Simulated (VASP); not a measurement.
A run of VASP 6.6.1:

The input INCAR:

```
PREC = Accurate
ENCUT = 520
EDIFF = 1E-6
ISMEAR = -1
SIGMA = 0.02
LREAL = Auto
LASPH = T
NELM = 100
ALGO = Normal
ISIF = 2
LWAVE = F
LCHARG = T
GGA = PE
LELF = T
LVHAR = T
NBANDS = 78
```

The input KPOINTS:

```
Automatic mesh
0
Gamma
  2 2 2
```

POSCAR

```
BaCaS2
1.0
    8.6675294172      0.0000000000      0.0000000000
    0.0000000000      8.6675294172      0.0000000000
    0.0000000000      0.0000000000      6.1186358589
Ca S Ba
4 8 4
Direct
   -0.0008312634     -0.0018676602      0.0024562665
   -0.0027279977      0.4935120256     -0.0026726546
    0.4991993441     -0.0061591946      0.0016209495
    0.5015269970      0.5003065800      0.0070398045
   -0.0020692171      0.0010038616      0.4973003902
    0.2502116688      0.2492574177      0.0009593642
    0.0033427057      0.5031757944      0.4999990309
    0.2519360356      0.7466711318      0.0051555609
    0.5044761650     -0.0070558745      0.4936760529
    0.7495839572      0.2553700015     -0.0136177413
    0.4995388872      0.4999415394      0.4951705037
    0.7498616604      0.7520276755      0.0012141595
    0.2494363614      0.2507619986      0.5004502753
    0.2499381191      0.7512499452      0.4997458699
    0.7487164667      0.2499750385      0.4994556091
    0.7517354354      0.7530062704      0.5026837797
```

Potentials or basis: VASP PAW PBE potentials, release 64 (Ca_sv, S, Ba_sv).

The run is started by

```console
$ cat potpaw_PBE.64/Ca_sv/POTCAR potpaw_PBE.64/S/POTCAR potpaw_PBE.64/Ba_sv/POTCAR > POTCAR
$ mpirun -np 1 vasp_std > vasp.out
```

Hardware: 1 thread of Intel(R) Xeon(R) 6975P-C (Granite Rapids), with other jobs on the host.

Problem. How long does it take, and how much memory?

Solution. It took 4 min on 1 thread of Intel(R) Xeon(R) 6975P-C (Granite Rapids), on a shared host, peak memory 0.55 GiB. Counts: scf iterations 15, k points 8.
